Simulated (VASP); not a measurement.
# CdTe in VASP: further runs, part 2 of 2

VASP 6.6.1. The steps go on from the part before.

**3. Single point, PBEsol**

This run uses another cell than the first one.

The input, INCAR:

```
SYSTEM = CdTe
PREC     = Accurate       ! precision mode
ENCUT    = 520            ! plane-wave cutoff, eV
EDIFF    = 1E-6           ! SCF threshold, eV
ISMEAR   = 0              ! smearing method
SIGMA    = 0.05           ! smearing width, eV
LREAL    = Auto         
LASPH    = .True.         ! aspherical terms in the spheres
NELM     = 60             ! most SCF steps
ALGO     = Normal         ! electronic algorithm
ISIF     = 2              ! what is computed and relaxed
LWAVE    = .False.        ! write WAVECAR
LCHARG   = .True.         ! write CHGCAR
GGA      = PS             ! functional
LELF     = .True.         ! ELF
LVHAR    = .True.       
NBANDS   = 126            ! bands
LUSENCCL = .False.
```

The input, KPOINTS:

```
Automatic mesh
0
Gamma
  1 1 6
  0 0 0
```

The input, POSCAR:

```
CdTe
1.0
   17.8000000000      0.0000000000      0.0000000000
    0.0000000000     18.1000000000      0.0000000000
    0.0000000000      0.0000000000      8.0338638186
Cd Te
12 12
Direct
    0.7353549822      0.5000000000      0.6666666667
    0.6176774911      0.7004451052      0.6666666667
    0.7038233935      0.6157270354      0.1666666667
    0.3823225089      0.7004451052      0.6666666667
    0.5000000000      0.7314540709      0.1666666667
    0.2646450178      0.5000000000      0.6666666667
    0.2961766065      0.6157270354      0.1666666667
    0.3823225089      0.2995548948      0.6666666667
    0.2961766065      0.3842729646      0.1666666667
    0.6176774911      0.2995548948      0.6666666667
    0.5000000000      0.2685459291      0.1666666667
    0.7038233935      0.3842729646      0.1666666667
    0.7271751927      0.6289857416      0.8333333333
    0.7623193173      0.5000000000      0.3333333333
    0.5000000000      0.7579714833      0.8333333333
    0.6311596586      0.7234098580      0.3333333333
    0.2728248073      0.6289857416      0.8333333333
    0.3688403414      0.7234098580      0.3333333333
    0.2728248073      0.3710142584      0.8333333333
    0.2376806827      0.5000000000      0.3333333333
    0.5000000000      0.2420285167      0.8333333333
    0.3688403414      0.2765901420      0.3333333333
    0.7271751927      0.3710142584      0.8333333333
    0.6311596586      0.2765901420      0.3333333333
```

Potentials or basis: VASP PAW PBE potentials, release 64 (Cd, Te).

The run is started by

```sh
> cat potpaw_PBE.64/Cd/POTCAR potpaw_PBE.64/Te/POTCAR > POTCAR
> mpirun -np 1 vasp_std > vasp.out
```

OUTCAR:

```text
SYSTEM = CdTe
   PREC = Accurate
   ENCUT = 520
   EDIFF = 1E-6
   ISMEAR = 0
   LREAL = Auto
   LASPH = .True.
   NELM = 60
   ISIF = 2
   GGA = PS

 ion  position               nearest neighbor table
   1  0.735  0.500  0.667-  13 2.70  23 2.70  14 2.72
   2  0.618  0.700  0.667-  15 2.70  13 2.70  16 2.72
   3  0.704  0.616  0.167-  14 2.70  16 2.70  13 2.72
   4  0.382  0.700  0.667-  15 2.70  17 2.70  18 2.72
   5  0.500  0.731  0.167-  16 2.70  18 2.70  15 2.72
   6  0.265  0.500  0.667-  17 2.70  19 2.70  20 2.72
[... 16 lines left out ...]
  23  0.727  0.371  0.833-   1 2.70  10 2.70  12 2.72
  24  0.631  0.277  0.333-  11 2.70  12 2.70  10 2.72

  LATTYP: Found a simple orthorhombic cell.
 ALAT       =     8.0338638186
 B/A-ratio  =     2.2156213252
 C/A-ratio  =     2.2529632576

  Lattice vectors:

 A1 = (   0.0000000000,   0.0000000000,   8.0338638186)
 A2 = (  17.8000000000,   0.0000000000,   0.0000000000)
 A3 = (   0.0000000000,  18.1000000000,   0.0000000000)

Analysis of symmetry for initial positions (statically):
=====================================================================
 Subroutine PRICEL returns:
 Original cell was already a primitive cell.

 Routine SETGRP: Setting up the symmetry group for a
 simple orthorhombic supercell.

 Subroutine GETGRP returns: Found  4 space group operations
 (whereof  4 operations were pure point group operations)
 out of a pool of  8 trial point group operations.

The static configuration has the point symmetry C_2v.

Analysis of symmetry for dynamics (positions and initial velocities):
=====================================================================
 Subroutine PRICEL returns:
 Original cell was already a primitive cell.

 Routine SETGRP: Setting up the symmetry group for a
 simple orthorhombic supercell.

 Subroutine GETGRP returns: Found  4 space group operations
 (whereof  4 operations were pure point group operations)
 out of a pool of  8 trial point group operations.

The dynamic configuration has the point symmetry C_2v.

 Subroutine INISYM returns: Found  4 space group operations
 (whereof  4 operations are pure point group operations),
 and found     1 'primitive' translations

----------------------------------------------------------------------------------------

                                     Primitive cell

  volume of cell :    2588.3502

  direct lattice vectors                    reciprocal lattice vectors
    17.800000000  0.000000000  0.000000000     0.056179775  0.000000000  0.000000000
     0.000000000 18.100000000  0.000000000     0.000000000  0.055248619  0.000000000
     0.000000000  0.000000000  8.033863819     0.000000000  0.000000000  0.124473108

  length of vectors
    17.800000000 18.100000000  8.033863819     0.056179775  0.055248619  0.124473108

  position of ions in fractional coordinates (direct lattice)
     0.735354982  0.500000000  0.666666667
     0.617677491  0.700445105  0.666666667
     0.703823394  0.615727035  0.166666667
     0.382322509  0.700445105  0.666666667
     0.500000000  0.731454071  0.166666667
     0.264645018  0.500000000  0.666666667
[... 16 lines left out ...]
     0.727175193  0.371014258  0.833333333
     0.631159659  0.276590142  0.333333333
[... 53 lines left out ...]

 Following reciprocal coordinates:
            Coordinates               Weight
  0.000000  0.000000  0.000000      1.000000
  0.000000  0.000000  0.166667      2.000000
  0.000000  0.000000  0.333333      2.000000
  0.000000  0.000000  0.500000      1.000000
   k-points           NKPTS =      4   k-points in BZ     NKDIM =      4   number of bands    NBANDS=    126
   number of dos      NEDOS =    301   number of ions     NIONS =     24
   total plane-waves  NPLWV = ******
   dimension x,y,z NGX =   140 NGY =  140 NGZ =   60
   dimension x,y,z NGXF=   280 NGYF=  280 NGZF=  120
   ions per type =              12  12
   NGX,Y,Z   is equivalent  to a cutoff of  13.08, 12.86, 12.42 a.u.
   NGXF,Y,Z  is equivalent  to a cutoff of  26.15, 25.72, 24.83 a.u.
 SYSTEM =  CdTe
   PREC   = accura    normal or accurate (medium, high low for compatibility)
   ISTART =      0    job   : 0-new  1-cont  2-samecut
   ICHARG =      2    charge: 1-file 2-atom 10-const
   ISPIN  =      1    spin polarized calculation?
   LNONCOLLINEAR =      F non collinear calculations
   LSORBIT =      F    spin-orbit coupling
   LASPH  =      T    aspherical Exc in radial PAW
   ENCUT  =  520.0 eV  38.22 Ry    6.18 a.u.  33.10 33.65 14.94*2*pi/ulx,y,z
   NELM   =     60;   NELMIN=  2; NELMDL= -5     # of ELM steps
   EDIFF  = 0.1E-05   stopping-criterion for ELM
   LREAL  =      T    real-space projection
   EDIFFG = 0.1E-04   stopping-criterion for IOM
   NSW    =      0    number of steps for IOM
   IBRION =     -1    ionic relax: 0-MD 1-quasi-New 2-CG
   NFREE  =      0    steps in history (QN), initial steepest desc. (CG)
   ISIF   =      2    stress and relaxation
   ISYM   =      2    0-nonsym 1-usesym 2-fastsym
   POTIM  = 0.5000    time-step for ionic-motion
   TEBEG  =    0.0;   TEEND  =   0.0 temperature during run
   PSTRESS=    0.0 pullay stress
   NELECT =     216.0000    total number of electrons
   NUPDOWN=      -1.0000    fix difference up-down
   EMIN   =  10.00;   EMAX   =-10.00  energy-range for DOS
   EFERMI =   0.00;   METHOD = LEGACY
   ISMEAR =     0;   SIGMA  =   0.05  broadening in eV -4-tet -1-fermi 0-gaus
   EFERMI_NEDOS =   21; number of points for ismear=-14 and -15
   IALGO  =     38    algorithm
   IMIX   =      4    mixing-type and parameters
     AMIX     =   0.40;   BMIX     =  1.00
     AMIX_MAG =   1.60;   BMIX_MAG =  1.00
  volume/ion in A,a.u.               =     107.85       727.79
  Fermi-wavevector in a.u.,A,eV,Ry     =   0.715405  1.351919  6.963513  0.511804
  Thomas-Fermi vector in A             =   1.803557
   LORBIT       =      0    0 simple, 1 ext, 2 COOP (PROOUT), +10 PAW based schemes
   GGA     = PS    functional components
   LHFCALC =     F    Hartree Fock is set to
   AEXX    =    0.0000 exact exchange contribution
   IVDW    =     0    specifies the selected vdW correction
   LEPSILON=     F    determine dielectric tensor
   LRPA    =     F    only Hartree local field effects (RPA)
 non-spin polarized calculation
 Gauss-broadening in eV      SIGMA  =   0.05
  energy-cutoff  :      520.00
  volume of cell :     2588.35
 maximum number of plane-waves:     69702
 NGX is ok and might be reduce to   140

 number of electron     215.9999978 magnetization

 Free energy of the ion-electron system (eV)
  ---------------------------------------------------
  ext. energy  EPLUGINS =         0.00000000
  ---------------------------------------------------
  free energy    TOTEN  =       -59.53987358 eV

  energy without entropy =      -59.53987358  energy(sigma->0) =      -59.53987358

 E-fermi :  -3.0158     XC(G=0):  -3.5414

 val. band max:       -3.2415937926   @ k =   0.0000   0.0000   0.0000
 cond. band min:      -1.6034548400   @ k =   0.0000   0.0000   0.0000
 fundamental gap:      1.6381389526
 Fermi energy:        -3.0158159782

 k-point     1 :       0.0000    0.0000    0.0000
  band No.  band energies     occupation
      1     -13.8162      2.00000
      2     -13.7455      2.00000
      3     -13.7455      2.00000
      4     -13.5877      2.00000
      5     -13.5876      2.00000
      6     -13.4717      2.00000
[... 481 lines left out ...]
    119       0.1707      0.00000
    120       0.1719      0.00000
 [bands above 120 left out]

------------------------ aborting loop because EDIFF is reached ----------------------------------------

  FORCE on cell =-STRESS in cart. coord.  units (eV):
  Direction    XX          YY          ZZ          XY          YZ          ZX
  --------------------------------------------------------------------------------------
  -------------------------------------------------------------------------------------
  Total        8.2160004      8.1612799      0.5659965      0.0000000      0.0000000      0.0000000
  in kB        5.0856678      5.0517961      0.3503493      0.0000000      0.0000000      0.0000000
  external PRESSURE =       3.4959377 kB  Pullay stress =       0.0000000 kB

 VOLUME and BASIS-vectors are now :
 -----------------------------------------------------------------------------
  energy-cutoff  :      520.00
  volume of cell :     2588.35
      direct lattice vectors                 reciprocal lattice vectors
    17.800000000  0.000000000  0.000000000     0.056179775  0.000000000  0.000000000
     0.000000000 18.100000000  0.000000000     0.000000000  0.055248619  0.000000000
     0.000000000  0.000000000  8.033863819     0.000000000  0.000000000  0.124473108

 POSITION                                       TOTAL-FORCE (eV/Angst)
 -----------------------------------------------------------------------------------
     13.08932      9.05000      5.35591        -0.258796      0.000000     -0.063159
     10.99466     12.67806      5.35591        -0.129128     -0.223789     -0.063097
     12.52806     11.14466      1.33898        -0.224149     -0.128049     -0.063066
      6.80534     12.67806      5.35591         0.129128     -0.223789     -0.063097
      8.90000     13.23932      1.33898         0.000000     -0.259786     -0.063319
      4.71068      9.05000      5.35591         0.258796      0.000000     -0.063159
[... 16 lines left out ...]
     12.94372      6.71536      6.69489         0.464312     -0.261759      0.063314
     11.23464      5.00628      2.67795         0.255929     -0.457721      0.063232
 -----------------------------------------------------------------------------------
    total drift:                               -0.000000     -0.000000     -0.004522

  FREE ENERGIE OF THE ION-ELECTRON SYSTEM (eV)
  ---------------------------------------------------
  free  energy   TOTEN  =       -59.5398735762 eV

  energy  without entropy=      -59.5398735762  energy(sigma->0) =      -59.53987358
```

It took 3.8 min on 1 × NVIDIA H100 80GB with 1 thread of Intel Xeon Platinum 8481C at 2.70GHz (Sapphire Rapids), shared host; peak memory 2.6 GiB.

What came out:

- Free energy: -59.5399 eV
- Largest force: 0.538 eV/Å
- Band gap on the k mesh: 1.64 eV

Forces in eV/Å, atoms in the order of the input:
```
Cd  -0.259  0.000 -0.063
Cd  -0.129 -0.224 -0.063
Cd  -0.224 -0.128 -0.063
Cd   0.129 -0.224 -0.063
Cd   0.000 -0.260 -0.063
Cd   0.259  0.000 -0.063
Cd   0.224 -0.128 -0.063
Cd   0.129  0.224 -0.063
Cd   0.224  0.128 -0.063
Cd  -0.129  0.224 -0.063
Cd   0.000  0.260 -0.063
Cd  -0.224  0.128 -0.063
Te   0.464  0.262  0.063
Te   0.534  0.000  0.063
Te   0.000  0.524  0.063
Te   0.256  0.458  0.063
Te  -0.464  0.262  0.063
Te  -0.256  0.458  0.063
Te  -0.464 -0.262  0.063
Te  -0.534  0.000  0.063
Te   0.000 -0.524  0.063
Te  -0.256 -0.458  0.063
Te   0.464 -0.262  0.063
Te   0.256 -0.458  0.063
```

Levels at points of the mesh, in eV from the valence-band top:
```csv
k point,band 105,band 106,band 107,band 108,band 109,band 110,band 111,band 112
"(0.00, 0.00, 0.00)",-0.15,-0.15,-0.01,0.00,1.64,2.39,2.39,2.85
"(0.00, 0.00, 0.50)",-0.42,-0.42,-0.22,-0.22,2.85,2.85,2.93,2.93
```

Caveat: the PAW data sets were made with another functional, which shifts forces and pressure a little; spin-orbit coupling is left out, which moves the levels of the heavy elements.
